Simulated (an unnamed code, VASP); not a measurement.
**One calculation of Ga2O3, two programs**

The input POSCAR:

```
Ga2O3
1.0
    6.1891199915     -1.5347258822      0.0025325578
    6.1891199915      1.5347258822      0.0025325578
   -1.4022691187      0.0000000000      5.6399772456
Ga O
4 6
Direct
    0.0905209738      0.0905209738      0.7947888382
    0.9094790262      0.9094790262      0.2052111618
    0.6587278752      0.6587278752      0.3144766576
    0.3412721248      0.3412721248      0.6855233424
    0.1642143310      0.1642143310      0.1091577328
    0.8357856690      0.8357856690      0.8908422672
    0.1733419983      0.1733419983      0.5635248269
    0.8266580017      0.8266580017      0.4364751731
    0.4962851429      0.4962851429      0.2562373610
    0.5037148571      0.5037148571      0.7437626390
```

Contents of INCAR.step1:

```
  PREC = Accurate
  ENCUT = 520
  ISMEAR = 0
  SIGMA = 0.05
  LREAL = False
  LASPH = True
  NELM = 60
  NBANDS = 55
  GGA = PE
  ALGO = Normal
  EDIFF = 1E-4
  LWAVE = True
  LCHARG = False
```

Contents of INCAR.step2:

```
  PREC = Accurate
  ENCUT = 520
  EDIFF = 1E-6
  ISMEAR = 0
  SIGMA = 0.05
  LREAL = False
  LASPH = True
  NELM = 60
  ALGO = Normal
  ISIF = 2
  LWAVE = False
  LCHARG = False
  METAGGA = R2SCAN
  LMIXTAU = True
  NBANDS = 55
  ISTART = 1
```

Contents of KPOINTS:

```
regular mesh
0
Gamma
  8 8 4
```

Input for the unnamed code:

```yaml
crystal:
  lattice:
    - [6.1891199915, -1.5347258822, 0.0025325578]
    - [6.1891199915, 1.5347258822, 0.0025325578]
    - [-1.4022691187, 0.0, 5.6399772456]
  atoms:
    - { symbol: Ga, position: [0.0905209738, 0.0905209738, 0.7947888382] }
    - { symbol: Ga, position: [0.9094790262, 0.9094790262, 0.2052111618] }
    - { symbol: Ga, position: [0.6587278752, 0.6587278752, 0.3144766576] }
    - { symbol: Ga, position: [0.3412721248, 0.3412721248, 0.6855233424] }
    - { symbol: O, position: [0.164214331, 0.164214331, 0.1091577328] }
    - { symbol: O, position: [0.835785669, 0.835785669, 0.8908422672] }
    - { symbol: O, position: [0.1733419983, 0.1733419983, 0.5635248269] }
    - { symbol: O, position: [0.8266580017, 0.8266580017, 0.4364751731] }
    - { symbol: O, position: [0.4962851429, 0.4962851429, 0.256237361] }
    - { symbol: O, position: [0.5037148571, 0.5037148571, 0.743762639] }
basis:
  ecutwfc: 500
kpoints:
  mp_grid: { grid: [8, 8, 4] }
hamiltonian:
  xc: r2scan
scf:
  occupations: { method: gaussian, width: 0.05 }
output:
  forces: true
  stress: true
  eigenvalues: true
```

Change from the starting cell: strain +0.0100 x Voigt [1, 1, 0, 0, 0, 0], atoms carried along.

Alike in both runs: task single point; functional r2SCAN; k mesh 8 × 8 × 4; occupations gaussian, width 0.05 eV; no spin polarisation.

|  | VASP | unnamed code |
| --- | --- | --- |
| version | VASP 6.6.1 | unnamed code |
| potentials or method | VASP PAW PBE potentials, release 64 (Ga_d, O) | scalar-relativistic, plane waves, PAW |
| plane-wave cutoff (eV) | 520 | 500 |
| valence electrons in the cell | 88 | 88 |

```tsv
	VASP	unnamed code	unnamed code less VASP
gap on the k mesh at the Fermi level (eV)	2.80	2.82	+0.017
least direct gap on the mesh (eV)	2.80	2.82	+0.017
pressure (GPa)	-2.3	-4.0	-1.70
traceless stress, the component that is largest in VASP (GPa)	2.19	2.24	+0.054
rms of the force components (eV/Å)	0.078	0.081	+0.0028
```

VASP's potentials were made for PBE, not for r2SCAN. Atom by atom the forces differ by 0.034 eV/Å (rms over components). The functional is the same, so the differences come from potentials, cutoffs and numerics.

How long it took:

- unnamed code: 14 s of wall time on 2 threads of an Intel Xeon 6975P-C (Granite Rapids), started by `dft run input.yaml --threads 2 --pin off --max-ram 5120MiB --backend cpu --events-out ev --progress --plain --runs-dir out`.

Each time is that of a single run on a host shared with other jobs, which can slow it. A time includes anything else that the run computed. The unnamed code was a development build.
